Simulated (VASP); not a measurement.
# Ga (I4/mmm) in VASP: a series of runs, part 2 of 2

VASP 6.6.1. The steps go on from the part before.

### 3 Electric field gradients, LDA (zz strain of -1 %)

The input, INCAR:

```
SYSTEM = Ga
  ALGO = Normal
  EDIFF = 1E-8
  ENCUT = 520
  ISIF = 2
  ISMEAR = -1
  ISYM = 0
  LASPH = .TRUE.
  LCHARG = .FALSE.
  LEFG = .TRUE.
  LREAL = .FALSE.
  LWAVE = .FALSE.
  NBANDS = 12
  NELM = 100
  PREC = Accurate
  SIGMA = 0.05
```

The input, KPOINTS:

```
k-points
0
G
  14 14 16
  0 0 0
```

The input, POSCAR:

```
Ga
1.0
   -1.4040000000      1.4040000000      2.2067100000
    1.4040000000     -1.4040000000      2.2067100000
    1.4040000000      1.4040000000     -2.2067100000
Ga
1
Direct
    0.0000000000      0.0000000000      0.0000000000
```

Potentials or basis: VASP PAW LDA potentials, release 64 (Ga_d).

On the command line:

```sh
$ cat potpaw_LDA.64/Ga_d/POTCAR > POTCAR
$ mpirun -np 1 vasp_std > vasp.out
```

OUTCAR:

```text
SYSTEM = Ga
   EDIFF = 1E-8
   ENCUT = 520
   ISIF = 2
   ISMEAR = -1
   ISYM = 0
   LASPH = .TRUE.
   LREAL = .FALSE.
   NELM = 100
   PREC = Accurate

 ion  position               nearest neighbor table
   1  0.000  0.000  0.000-

IMPORTANT INFORMATION: All symmetrisations will be switched off!
NOSYMM: (Re-)initialisation of all symmetry stuff for point group C_1.

----------------------------------------------------------------------------------------

                                     Primitive cell

  volume of cell :      17.3996

  direct lattice vectors                    reciprocal lattice vectors
    -1.404000000  1.404000000  2.206710000     0.000000000  0.356125356  0.226581653
     1.404000000 -1.404000000  2.206710000     0.356125356  0.000000000  0.226581653
     1.404000000  1.404000000 -2.206710000     0.356125356  0.356125356  0.000000000

  length of vectors
[... 529 lines left out ...]
 VOLUME and BASIS-vectors are now :
 -----------------------------------------------------------------------------
  energy-cutoff  :      520.00
  volume of cell :       17.40
      direct lattice vectors                 reciprocal lattice vectors
    -1.404000000  1.404000000  2.206710000     0.000000000  0.356125356  0.226581653
     1.404000000 -1.404000000  2.206710000     0.356125356  0.000000000  0.226581653
     1.404000000  1.404000000 -2.206710000     0.356125356  0.356125356  0.000000000

 POSITION                                       TOTAL-FORCE (eV/Angst)
 -----------------------------------------------------------------------------------
      0.00000      0.00000      0.00000        -0.000000     -0.000000      0.000000
 -----------------------------------------------------------------------------------
    total drift:                               -0.000000     -0.000000      0.000000

  FREE ENERGIE OF THE ION-ELECTRON SYSTEM (eV)
  ---------------------------------------------------
  free  energy   TOTEN  =        -3.5639528543 eV

  energy  without entropy=       -3.5611734550  energy(sigma->0) =       -3.56256315

 Electric field gradients (V/A^2)
---------------------------------------------------------------------
 ion       V_xx      V_yy      V_zz      V_xy      V_xz      V_yz
---------------------------------------------------------------------
   1      -9.742    -9.742    19.485    -0.132     0.369     0.369
---------------------------------------------------------------------

 Electric field gradients after diagonalization (V/A^2)
 (convention: |V_zz| > |V_xx| > |V_yy|)
----------------------------------------------------------------------
 ion       V_xx      V_yy      V_zz     asymmetry (V_yy - V_xx)/ V_zz
----------------------------------------------------------------------
   1      -9.884    -9.610    19.494       0.014
----------------------------------------------------------------------

           NMR quadrupolar parameters

 Cq : quadrupolar parameter    Cq=e*Q*V_zz/h
 eta: asymmetry parameters     (V_yy - V_xx)/ V_zz
 Q  : nuclear electric quadrupole moment in mb (millibarn)
----------------------------------------------------------------------
 ion       Cq(MHz)       eta       Q (mb)
----------------------------------------------------------------------
   1       0.047       0.014       1.000
----------------------------------------------------------------------
```

OSZICAR:

```text
N       E                     dE             d eps       ncg     rms          rms(c)
DAV:   1     0.434972074990E+02    0.43497E+02   -0.66855E+03 41016   0.192E+03
DAV:   2    -0.146186616676E+01   -0.44959E+02   -0.43223E+02 39864   0.266E+02
DAV:   3    -0.358768039051E+01   -0.21258E+01   -0.21195E+01 43080   0.460E+01
DAV:   4    -0.360467655734E+01   -0.16996E-01   -0.16994E-01 43188   0.438E+00
DAV:   5    -0.360484786284E+01   -0.17131E-03   -0.17130E-03 44604   0.423E-01    0.932E-01
DAV:   6    -0.357264223935E+01    0.32206E-01   -0.46985E-02 47020   0.451E+00    0.443E-01
DAV:   7    -0.356486495910E+01    0.77773E-02   -0.77445E-03 47632   0.144E+00    0.121E-01
DAV:   8    -0.356395364173E+01    0.91132E-03   -0.84012E-04 47340   0.511E-01    0.852E-03
DAV:   9    -0.356395281743E+01    0.82431E-06   -0.62101E-06 46284   0.400E-02    0.287E-03
DAV:  10    -0.356395285883E+01   -0.41407E-07   -0.14439E-07 43904   0.538E-03    0.236E-04
DAV:  11    -0.356395285431E+01    0.45238E-08   -0.42059E-09 31796   0.107E-03
   1 F= -.35639529E+01 E0= -.35625632E+01  d E =-.277940E-02
```

stdout:

```text
POSCAR found type information on POSCAR Ga
 POSCAR found :  1 types and       1 ions
 scaLAPACK will be used
 LDA part: xc-table for (Slater(with rela. corr.)+CA(PZ))
 , standard interpolation
 -----------------------------------------------------------------------------
[... 26 lines left out ...]
     0.0000628    -0.0034828    -0.0024140    -0.0411680    -0.0024140     0.0000001
     0.0000820    -0.0034828    -0.0024140    -0.0411680    -0.0024140     0.0000001
     0.0001070    -0.0034828    -0.0024140    -0.0411680    -0.0024140     0.0000001

     0.0000481     0.1199735    -0.3376936   -15.6579949    -0.3376941     0.0000033
     0.0000628     0.1199709    -0.3376889   -15.6577318    -0.3376894     0.0000033
     0.0000820     0.1199670    -0.3376817   -15.6573340    -0.3376822     0.0000033
     0.0001070     0.1199610    -0.3376710   -15.6567358    -0.3376715     0.0000033
```

Run time: 2 min. Hardware: 1 thread of Intel Xeon Platinum 8488C (Sapphire Rapids), shared host; peak memory 0.4 GiB.

Results:

```
Free energy                             : -3.5640 eV
Pressure                                : -1.0 GPa
Band gap on the k mesh                  : zero (an odd number of electrons rules out a gap without spin polarisation)
Largest electric field gradient by atom : Ga +19.5 V/Å²
```

Levels at points of the mesh, in eV from the Fermi level:
```
           k point  band 4  band 5  band 6  band 7  band 8  band 9
(0.00, 0.00, 0.00)  -15.02  -14.88  -11.71   12.95   12.95   13.00
(0.50, 0.00, 0.00)  -14.84  -14.80   -5.06   -4.33    8.86   11.73
(0.00, 0.50, 0.00)  -14.84  -14.80   -5.06   -4.33    8.86   11.73
(0.50, 0.50, 0.00)  -14.84  -14.73   -2.35   -1.48    4.18    5.01
(0.00, 0.00, 0.50)  -14.84  -14.73   -2.35   -1.48    4.18    5.01
(0.50, 0.00, 0.50)  -14.84  -14.80   -5.06   -4.33    8.86   11.73
(0.00, 0.50, 0.50)  -14.84  -14.80   -5.06   -4.33    8.86   11.73
(0.50, 0.50, 0.50)  -14.80  -14.80   -3.78   -3.66    6.40    6.40
```

Electric field gradients, principal values (V/Å²):
```tsv
atom	least	middle	greatest (by size)
1 Ga	-9.610	-9.884	19.494
```

Caveat: the cell differs from its parent crystal (zz strain of -1 %); without QUAD_EFG the Cq values of the log hold for a quadrupole moment of 1 mb, not for the nuclei.
